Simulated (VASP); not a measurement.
Set up this calculation in VASP 6.6.1, as the native input.

```yaml
Task: single point
Functional: PBE
Potentials_or_basis: VASP PAW PBE potentials, release 64 (Zn, S, H)
Cutoff: 520 eV
k_mesh: 1 × 1 × 14
Occupations: gaussian, width 0.05 eV
Spin: no spin polarisation
Dipole_correction: no
Further_INCAR_settings: ALGO = Normal; EDIFF = 1e-06; NBANDS = 48
```

The structure of Zn2HS2 lies in POSCAR:

```
Zn2HS2
1.0
   23.1000000000      0.0000000000      0.0000000000
    0.0000000000      9.3000000000      0.0000000000
    0.0000000000      0.0000000000      3.9065013009
Zn S H
4 4 2
Direct
    0.3008913351      0.5000000000      0.0000000000
    0.4473307565      0.5000000000      0.5000000000
    0.5940329429      0.5000000000      1.0000000000
    0.7422293938      0.5000000000      0.5000000000
    0.2520436109      0.5000000000      0.5000000000
    0.3953783423      0.5000000000      1.0000000000
    0.5420391301      0.5000000000      0.5000000000
    0.6887855149      0.5000000000      1.0000000000
    0.8090811108      0.5000000000      0.5000000000
    0.1935558282      0.5000000000      0.5000000000
```

The input as run:

INCAR

```
ALGO = Normal
EDIFF = 1E-6
ENCUT = 520
GGA = PE
ISIF = 2
ISMEAR = 0
LASPH = T
LCHARG = F
LREAL = F
LWAVE = F
NBANDS = 48
NELM = 100
PREC = Accurate
SIGMA = 0.05
```

KPOINTS

```
k-points
0
Gamma
  1 1 14
```

Potentials or basis: VASP PAW PBE potentials, release 64 (Zn, S, H).

Run with:

```bash
$ cat potpaw_PBE.64/Zn/POTCAR potpaw_PBE.64/S/POTCAR potpaw_PBE.64/H/POTCAR > POTCAR
$ mpirun -np 1 vasp_std > vasp.out
```

Results of the run:

```
Largest force          : 0.101 eV/Å
Band gap on the k mesh : 0.95 eV (least direct gap 1.00 eV)
```

Wall time 11 min on 1 thread of AMD EPYC 7R13 Processor (Zen 3) (shared host), peak memory 0.87 GiB.
